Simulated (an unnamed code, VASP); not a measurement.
**Fe2O3 in VASP and in the unnamed code**

```xyz
10
Lattice="2.5848 1.4923 4.6468 -2.5848 1.4923 4.6468 0.0000 -2.9847 4.6468" Properties=species:S:1:pos:R:3 pbc="T T T"
Fe    0.0000    0.0000    4.9479
Fe    0.0000    0.0000    2.0223
Fe    0.0000    0.0000    8.9924
Fe    0.0000    0.0000   11.9181
O    -1.0151    1.4923    8.1319
O    -0.7848   -1.6253    8.1319
O     1.8000    0.1330    8.1319
O     1.0151   -1.4923    5.8085
O     0.7848    1.6253    5.8085
O    -1.8000   -0.1330    5.8085
```

Alike in both runs: task single point; functional PBE; k mesh 4 × 4 × 4; occupations gaussian, width 0.05 eV; collinear spin; Hubbard terms Fe d U = 4.0 eV.

|  | VASP | unnamed code |
| --- | --- | --- |
| version | VASP 6.6.1 | unnamed code |
| potentials or method | VASP PAW PBE potentials, release 64 (Fe, O) | scalar-relativistic, plane waves, PAW |
| plane-wave cutoff (eV) | 600 | 420 |
| valence electrons in the cell | 68 | 100 |

VASP gave:

* gap on the k mesh at the Fermi level (eV): 2.16
* least direct gap on the mesh (eV): 2.21
* pressure (GPa): -8.1
* traceless stress, the component that is largest in VASP (GPa): 2.19
* rms of the force components (eV/Å): 0.055
* net moment per atom (μB): 0.00
* size of the moment on the site where the two differ most (μB): 4.17

**Question.** Estimate the unnamed code's values.

**Answer.** gap on the k mesh at the Fermi level (eV): 2.11; least direct gap on the mesh (eV): 2.16; pressure (GPa): -4.7; traceless stress, the component that is largest in VASP (GPa): 1.94; rms of the force components (eV/Å): 0.059; net moment per atom (μB): 0.00; size of the moment on the site where the two differ most (μB): 3.84.

Site moments also hang on the region over which each program counts them. The programs project onto different local orbitals, so the same U acts differently, and such runs can settle in different states. Atom by atom the forces differ by 0.047 eV/Å (rms over components). VASP's potentials hold 68 valence electrons a cell and the unnamed code's 100, so a difference there can come from the potentials and not from the codes. The unnamed code's warnings: stability check not made.

Cost of the runs:

- unnamed code: 5.3 s of wall time on 4 threads of an Arm Neoverse V1, started by `dft run input.yaml --threads 4 --pin off --max-ram 10240MiB --backend cpu --events-out ev --progress --plain --runs-dir out`.

Each time is that of a single run on a host shared with other jobs, which can slow it. A time includes anything else that the run computed. The unnamed code was a development build.
